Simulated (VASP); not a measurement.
# CuO (P1) in VASP: settings compared

CuO is run at these levels: BLYP, RPBE; tasks: single point.

Everything below comes from runs of VASP 6.6.1. Logs are shortened: lines on timing, memory, paths and dates and some standing lists are left out, and cuts for length are marked.

### Step 1. The cell of the first run

The typed cell holds 2 atoms: a = 3.033 Å, b = 3.033 Å, c = 3.033 Å, α = 60.00°, β = 60.00°, γ = 60.00°.

### Step 2. Single point, BLYP

The input, INCAR:

```
PREC     = Accurate       # precision mode
ENCUT    = 820            # plane-wave cutoff, eV
EDIFF    = 1E-6           # SCF threshold, eV
ISMEAR   = -1             # smearing method
SIGMA    = 0.05           # smearing width, eV
LREAL    = False          # projectors in reciprocal space
LASPH    = True           # aspherical terms in the spheres
NELM     = 120            # most SCF steps
ALGO     = Normal         # electronic algorithm
ISIF     = 2              # what is computed and relaxed
LWAVE    = False          # write WAVECAR
LCHARG   = True           # write CHGCAR
GGA      = B5             # functional
ALDAX    = 1.0          
AGGAX    = 1.0          
AGGAC    = 1.0          
ALDAC    = 0.0          
LELF     = True           # ELF
LVHAR    = True         
NBANDS   = 20             # bands
GGA_COMPAT= False
```

The input, KPOINTS:

```
regular mesh
0
Gamma
  11 11 11
```

The input, POSCAR:

```
CuO
1.0
    0.0000000000      2.1444126677      2.1444126677
    2.1444126677      0.0000000000      2.1444126677
    2.1444126677      2.1444126677      0.0000000000
Cu O
1 1
Direct
    0.0294977200      0.0281008700      0.9080259900
    0.4705022800      0.4718991300      0.5919740100
```

Potentials or basis: VASP PAW PBE potentials, release 64 (Cu_sv_GW, O).

Launch:

```
$ cat potpaw_PBE.64/Cu_sv_GW/POTCAR potpaw_PBE.64/O/POTCAR > POTCAR
$ mpirun -np 1 vasp_std > vasp.out
```

OUTCAR:

```text
PREC = Accurate
   ENCUT = 820
   EDIFF = 1E-6
   ISMEAR = -1
   LREAL = False
   LASPH = True
   NELM = 120
   ISIF = 2
   GGA = B5

 ion  position               nearest neighbor table
   1  0.029  0.028  0.908-   2 1.91   2 1.91   2 1.94
   2  0.471  0.472  0.592-   1 1.91   1 1.91   1 1.94

  LATTYP: Found a face centered cubic cell.
 ALAT       =     4.2888253354

  Lattice vectors:

 A1 = (   0.0000000000,   2.1444126677,   2.1444126677)
 A2 = (   2.1444126677,   0.0000000000,   2.1444126677)
 A3 = (   2.1444126677,   2.1444126677,   0.0000000000)

Analysis of symmetry for initial positions (statically):
=====================================================================
 Subroutine PRICEL returns:
 Original cell was already a primitive cell.

 Routine SETGRP: Setting up the symmetry group for a
 face centered cubic supercell.

 Subroutine GETGRP returns: Found  1 space group operations
 (whereof  1 operations were pure point group operations)
 out of a pool of 48 trial point group operations.

The static configuration has the point symmetry C_1 .

Analysis of symmetry for dynamics (positions and initial velocities):
=====================================================================
 Subroutine PRICEL returns:
 Original cell was already a primitive cell.

 Routine SETGRP: Setting up the symmetry group for a
 face centered cubic supercell.

 Subroutine GETGRP returns: Found  1 space group operations
 (whereof  1 operations were pure point group operations)
 out of a pool of 48 trial point group operations.

The dynamic configuration has the point symmetry C_1 .

 Subroutine INISYM returns: Found  1 space group operations
 (whereof  1 operations are pure point group operations),
 and found     1 'primitive' translations

----------------------------------------------------------------------------------------

                                     Primitive cell

  volume of cell :      19.7222

  direct lattice vectors                    reciprocal lattice vectors
     0.000000000  2.144412668  2.144412668    -0.233164077  0.233164077  0.233164077
     2.144412668  0.000000000  2.144412668     0.233164077 -0.233164077  0.233164077
     2.144412668  2.144412668  0.000000000     0.233164077  0.233164077 -0.233164077

  length of vectors
     3.032657478  3.032657478  3.032657478     0.403852028  0.403852028  0.403852028

  position of ions in fractional coordinates (direct lattice)
     0.029497720  0.028100870  0.908025990
     0.470502280  0.471899130  0.591974010

  ion indices of the primitive-cell ions
   primitive index   ion index
                 1           1
                 2           2

----------------------------------------------------------------------------------------

 KPOINTS: regular mesh

Automatic generation of k-mesh.
 Grid dimensions read from file:
 generate k-points for:   11   11   11

 Generating k-lattice:

  Cartesian coordinates                     Fractional coordinates (reciprocal lattice)
    -0.021196734  0.021196734  0.021196734     0.090909091  0.000000000  0.000000000
     0.021196734 -0.021196734  0.021196734     0.000000000  0.090909091  0.000000000
     0.021196734  0.021196734 -0.021196734     0.000000000  0.000000000  0.090909091

  Length of vectors
     0.036713821  0.036713821  0.036713821

  Shift w.r.t. Gamma in fractional coordinates (k-lattice)
     0.000000000  0.000000000  0.000000000

 Subroutine IBZKPT returns following result:
 ===========================================

 Found    666 irreducible k-points:

 Following reciprocal coordinates:
            Coordinates               Weight
  0.000000  0.000000  0.000000      1.000000
  0.090909  0.000000  0.000000      2.000000
  0.000000  0.090909  0.000000      2.000000
  0.000000  0.000000  0.090909      2.000000
  0.090909  0.090909  0.090909      2.000000
  0.181818  0.000000  0.000000      2.000000
[... 16 lines left out ...]
  0.000000  0.090909  0.090909      2.000000
  0.090909  0.000000  0.090909      2.000000
 [... further k-points ...]
   k-points           NKPTS =    666   k-points in BZ     NKDIM =    666   number of bands    NBANDS=     20
   number of dos      NEDOS =    301   number of ions     NIONS =      2
   total plane-waves  NPLWV =  21952
   dimension x,y,z NGX =    28 NGY =   28 NGZ =   28
   dimension x,y,z NGXF=    56 NGYF=   56 NGZF=   56
   ions per type =               1   1
   NGX,Y,Z   is equivalent  to a cutoff of  15.35, 15.35, 15.35 a.u.
   NGXF,Y,Z  is equivalent  to a cutoff of  30.70, 30.70, 30.70 a.u.
 SYSTEM =  unknown system
   PREC   = accura    normal or accurate (medium, high low for compatibility)
   ISTART =      0    job   : 0-new  1-cont  2-samecut
   ICHARG =      2    charge: 1-file 2-atom 10-const
   ISPIN  =      1    spin polarized calculation?
   LNONCOLLINEAR =      F non collinear calculations
   LSORBIT =      F    spin-orbit coupling
   LASPH  =      T    aspherical Exc in radial PAW
   ENCUT  =  820.0 eV  60.27 Ry    7.76 a.u.   7.08  7.08  7.08*2*pi/ulx,y,z
   NELM   =    120;   NELMIN=  2; NELMDL= -5     # of ELM steps
   EDIFF  = 0.1E-05   stopping-criterion for ELM
   LREAL  =      F    real-space projection
   EDIFFG = 0.1E-04   stopping-criterion for IOM
   NSW    =      0    number of steps for IOM
   IBRION =     -1    ionic relax: 0-MD 1-quasi-New 2-CG
   NFREE  =      0    steps in history (QN), initial steepest desc. (CG)
   ISIF   =      2    stress and relaxation
   ISYM   =      2    0-nonsym 1-usesym 2-fastsym
   POTIM  = 0.5000    time-step for ionic-motion
   TEBEG  =    0.0;   TEEND  =   0.0 temperature during run
   PSTRESS=    0.0 pullay stress
   NELECT =      25.0000    total number of electrons
   NUPDOWN=      -1.0000    fix difference up-down
   EMIN   =  10.00;   EMAX   =-10.00  energy-range for DOS
   EFERMI =   0.00;   METHOD = LEGACY
   ISMEAR =    -1;   SIGMA  =   0.05  broadening in eV -4-tet -1-fermi 0-gaus
   EFERMI_NEDOS =   21; number of points for ismear=-14 and -15
   IALGO  =     38    algorithm
   IMIX   =      4    mixing-type and parameters
     AMIX     =   0.40;   BMIX     =  1.00
     AMIX_MAG =   1.60;   BMIX_MAG =  1.00
  volume/ion in A,a.u.               =       9.86        66.55
  Fermi-wavevector in a.u.,A,eV,Ry     =   1.771753  3.348127 42.710159  3.139108
  Thomas-Fermi vector in A             =   2.838281
   LORBIT       =      0    0 simple, 1 ext, 2 COOP (PROOUT), +10 PAW based schemes
   GGA     = B5    functional components
   LHFCALC =     F    Hartree Fock is set to
   AEXX    =    0.0000 exact exchange contribution
   IVDW    =     0    specifies the selected vdW correction
   LEPSILON=     F    determine dielectric tensor
   LRPA    =     F    only Hartree local field effects (RPA)
 non-spin polarized calculation
  energy-cutoff  :      820.00
  volume of cell :       19.72
 maximum number of plane-waves:      1067
   NGX = 15   NGY = 15   NGZ = 15

 number of electron      25.0000000 magnetization

 Free energy of the ion-electron system (eV)
  ---------------------------------------------------
  ext. energy  EPLUGINS =         0.00000000
  ---------------------------------------------------
  free energy    TOTEN  =        -8.42287469 eV

  energy without entropy =       -8.40077002  energy(sigma->0) =       -8.41182236

 E-fermi :   5.9908     XC(G=0): -11.9901

 val. band max:        5.9827724598   @ k =   0.3636  -0.4545  -0.4545
 cond. band min:       5.9975414803   @ k =   0.0000   0.1818   0.0909
 fundamental gap:      0.0147690205
 Fermi energy:         5.9907551034

 k-point     1 :       0.0000    0.0000    0.0000
  band No.  band energies     occupation
      1    -105.6865      2.00000
      2     -63.4072      2.00000
      3     -63.3884      2.00000
      4     -63.2634      2.00000
      5     -13.2689      2.00000
      6       1.6548      2.00000
[... 12 lines left out ...]
     19      27.4602      0.00000
     20      27.5238      0.00000

 k-point     2 :       0.0909    0.0000    0.0000
  band No.  band energies     occupation
      1    -105.6860      2.00000
      2     -63.4074      2.00000
      3     -63.3883      2.00000
      4     -63.2632      2.00000
      5     -13.1924      2.00000
      6       1.3568      2.00000
[... 12 lines left out ...]
     19      26.9886      0.00000
     20      27.7048      0.00000

 k-point     3 :       0.0000    0.0909    0.0000
  band No.  band energies     occupation
      1    -105.6860      2.00000
      2     -63.4075      2.00000
      3     -63.3882      2.00000
      4     -63.2632      2.00000
      5     -13.1923      2.00000
      6       1.3504      2.00000
[... 12 lines left out ...]
     19      26.9981      0.00000
     20      27.6992      0.00000

 k-point     4 :       0.0000    0.0000    0.0909
  band No.  band energies     occupation
      1    -105.6860      2.00000
      2     -63.4070      2.00000
      3     -63.3881      2.00000
      4     -63.2638      2.00000
      5     -13.1938      2.00000
      6       1.5592      2.00000
[... 12 lines left out ...]
     19      27.0404      0.00000
     20      27.0933      0.00000

 k-point     5 :       0.0909    0.0909    0.0909
  band No.  band energies     occupation
      1    -105.6860      2.00000
      2     -63.4070      2.00000
      3     -63.3888      2.00000
      4     -63.2632      2.00000
      5     -13.1925      2.00000
      6       1.3848      2.00000
[... 12 lines left out ...]
     19      26.9524      0.00000
     20      27.7235      0.00000

 k-point     6 :       0.1818    0.0000    0.0000
  band No.  band energies     occupation
      1    -105.6860      2.00000
      2     -63.4098      2.00000
      3     -63.3897      2.00000
      4     -63.2641      2.00000
      5     -12.9801      2.00000
      6       0.7003      2.00000
[... 12 lines left out ...]
     19      26.9174      0.00000
     20      28.0286      0.00000

 k-point     7 :       0.0000    0.1818    0.0000
  band No.  band energies     occupation
      1    -105.6860      2.00000
      2     -63.4103      2.00000
      3     -63.3892      2.00000
      4     -63.2641      2.00000
      5     -12.9800      2.00000
      6       0.6953      2.00000
[... 12 lines left out ...]
     19      26.9203      0.00000
     20      28.0336      0.00000
[... 277 lines left out ...]
 k-point    20 :       0.0000    0.0000    0.4545
  band No.  band energies     occupation
      1    -105.6855      2.00000
      2     -63.4089      2.00000
      3     -63.3901      2.00000
      4     -63.2763      2.00000
      5     -12.2259      2.00000
      6      -0.7527      2.00000
[... 12 lines left out ...]
     19      30.3575      0.00000
     20      30.3766      0.00000

 k-point    21 :       0.4545    0.4545    0.4545
  band No.  band energies     occupation
      1    -105.6854      2.00000
      2     -63.4095      2.00000
      3     -63.4012      2.00000
      4     -63.2659      2.00000
      5     -12.2092      2.00000
      6      -1.0821      2.00000
[... 12 lines left out ...]
     19      30.1968      0.00000
     20      30.3047      0.00000

 k-point    22 :       0.0909    0.0909    0.0000
  band No.  band energies     occupation
      1    -105.6860      2.00000
      2     -63.4073      2.00000
      3     -63.3887      2.00000
      4     -63.2636      2.00000
      5     -13.1685      2.00000
      6       1.3453      2.00000
[... 12 lines left out ...]
     19      27.7535      0.00000
     20      28.7193      0.00000

 k-point    23 :       0.0000    0.0909    0.0909
  band No.  band energies     occupation
      1    -105.6860      2.00000
      2     -63.4076      2.00000
      3     -63.3885      2.00000
      4     -63.2636      2.00000
      5     -13.1681      2.00000
      6       1.3007      2.00000
[... 12 lines left out ...]
     19      27.7331      0.00000
     20      28.7492      0.00000

 k-point    24 :       0.0909    0.0000    0.0909
  band No.  band energies     occupation
      1    -105.6860      2.00000
      2     -63.4075      2.00000
      3     -63.3886      2.00000
      4     -63.2636      2.00000
      5     -13.1682      2.00000
      6       1.3101      2.00000
[... 12 lines left out ...]
     19      27.7371      0.00000
     20      28.7424      0.00000

 [... further k-points ...]

------------------------ aborting loop because EDIFF is reached ----------------------------------------

  FORCE on cell =-STRESS in cart. coord.  units (eV):
  Direction    XX          YY          ZZ          XY          YZ          ZX
  --------------------------------------------------------------------------------------
  -------------------------------------------------------------------------------------
  Total        2.2714428      2.1765999      1.8751337     -0.4182335      0.3194428      0.3404222
  in kB      184.5258826    176.8211041    152.3308038    -33.9761583     25.9506703     27.6549816
  external PRESSURE =     171.2259302 kB  Pullay stress =       0.0000000 kB

 VOLUME and BASIS-vectors are now :
 -----------------------------------------------------------------------------
  energy-cutoff  :      820.00
  volume of cell :       19.72
      direct lattice vectors                 reciprocal lattice vectors
     0.000000000  2.144412668  2.144412668    -0.233164077  0.233164077  0.233164077
     2.144412668  0.000000000  2.144412668     0.233164077 -0.233164077  0.233164077
     2.144412668  2.144412668  0.000000000     0.233164077  0.233164077 -0.233164077

 POSITION                                       TOTAL-FORCE (eV/Angst)
 -----------------------------------------------------------------------------------
      2.00744      2.01044      0.12352         0.536680      0.485672     -0.333661
      2.28138      2.27839      2.02090        -0.536680     -0.485672      0.333661
 -----------------------------------------------------------------------------------
    total drift:                                0.001369      0.001285     -0.001550

  FREE ENERGIE OF THE ION-ELECTRON SYSTEM (eV)
  ---------------------------------------------------
  free  energy   TOTEN  =        -8.4228746946 eV

  energy  without entropy=       -8.4007700215  energy(sigma->0) =       -8.41182236
```

Run time: 8.9 min. Hardware: 1 thread of Intel Xeon Platinum 8375C at 2.90GHz (Ice Lake), shared host; peak memory 0.67 GiB.

Results:

- Free energy: -8.4229 eV
- Pressure: 17.1 GPa
- Largest force: 0.797 eV/Å
- Band gap on the k mesh: zero (an odd number of electrons rules out a gap without spin polarisation)

Forces in eV/Å, atoms in the order of the input:
```
Cu   0.537  0.486 -0.334
O   -0.537 -0.486  0.334
```

Caveat: the cell stands under pressure; the PAW data sets were made with another functional, which shifts forces and pressure a little; an odd number of electrons without spin polarisation forces a metal; a magnetic or distorted state may lie lower; semilocal functionals often make such compounds metallic where correlation or magnetic order opens a gap, which also shifts bond lengths.

### Step 3. Single point, RPBE

The input, INCAR:

```
  ALGO = Normal
  EDIFF = 1E-6
  ENCUT = 820
  GGA = RP
  GGA_COMPAT = F
  ISIF = 2
  ISMEAR = -1
  LASPH = T
  LCHARG = T
  LELF = T
  LREAL = F
  LVHAR = T
  LWAVE = F
  NBANDS = 20
  NELM = 120
  PREC = Accurate
  SIGMA = 0.05
```

The input, KPOINTS:

```
k-points
0
Gamma
  11 11 11
```

POSCAR is that of step 2.

Potentials or basis: VASP PAW PBE potentials, release 64 (Cu_sv_GW, O).

Launch:

```
$ cat potpaw_PBE.64/Cu_sv_GW/POTCAR potpaw_PBE.64/O/POTCAR > POTCAR
$ mpirun -np 1 vasp_std > vasp.out
```

It took 10 min on 1 thread of Intel Xeon Platinum 8375C at 2.90GHz (Ice Lake), shared host; peak memory 0.67 GiB.

Results (log left out):

```yaml
Free_energy: -8.3617 eV
Pressure: 14.7 GPa
Largest_force: 0.766 eV/Å
Band_gap_on_the_k_mesh: zero (an odd number of electrons rules out a gap without spin polarisation)
```

Forces on the atoms (eV/Å):
```
Cu   0.516  0.467 -0.320
O   -0.516 -0.467  0.320
```

Stress tensor (GPa, compression positive):
```
16.01 -3.44  2.82
-3.44 15.27  2.65
 2.82  2.65 12.92
```

Levels at points of the mesh, in eV from the Fermi level:
```csv
k point,band 10,band 11,band 12,band 13,band 14,band 15,band 16,band 17
"(0.00, 0.00, 0.00)",-2.34,-0.52,-0.21,-0.18,1.35,16.77,17.85,17.98
```

Caveat: the cell stands under pressure; the PAW data sets were made with another functional, which shifts forces and pressure a little; an odd number of electrons without spin polarisation forces a metal; a magnetic or distorted state may lie lower; semilocal functionals often make such compounds metallic where correlation or magnetic order opens a gap, which also shifts bond lengths. With open d or f shells a metallic result of RPBE can be an artefact of self-interaction; +U or a hybrid may open a gap.
